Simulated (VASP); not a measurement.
ZnO, 4 atoms in the cell. The structure is hexagonal, space group P6_3mc (No. 186). Conventional cell: a = 3.312 Å, b = 3.312 Å, c = 5.346 Å, α = 90.00°, β = 90.00°, γ = 120.00°. Within 2.7 Å of Zn (site symmetry 3m) lie 4 O at 2.02 to 2.03 Å. Within 2.7 Å of O (site symmetry 3m) lie 4 Zn at 2.02 to 2.03 Å. 

```yaml
Program: VASP 6.6.1
Task: single point
Functional: PBE
Potentials_or_basis: VASP PAW PBE potentials, release 64 (Zn, O)
Cutoff: 520 eV
k_mesh: 12 × 12 × 6
Occupations: gaussian, width 0.02 eV
Spin: no spin polarisation
Dipole_correction: no
Further_INCAR_settings: ALGO = Normal; EDIFF = 1e-06; NBANDS = 26
```

Potentials or basis: VASP PAW PBE potentials, release 64 (Zn, O).

Launch:

```sh
$ cat potpaw_PBE.64/Zn/POTCAR potpaw_PBE.64/O/POTCAR > POTCAR
$ mpirun -np 1 vasp_std > vasp.out
```

Hardware: 1 thread of Intel(R) Xeon(R) 6975P-C (Granite Rapids), on a shared host.

Question: How long does it take, and how much memory?

Answer: Wall time 44 s on 1 thread of Intel(R) Xeon(R) 6975P-C (Granite Rapids), with other jobs on the host, peak memory 0.22 GiB. Counts: scf iterations 15, k points 76.
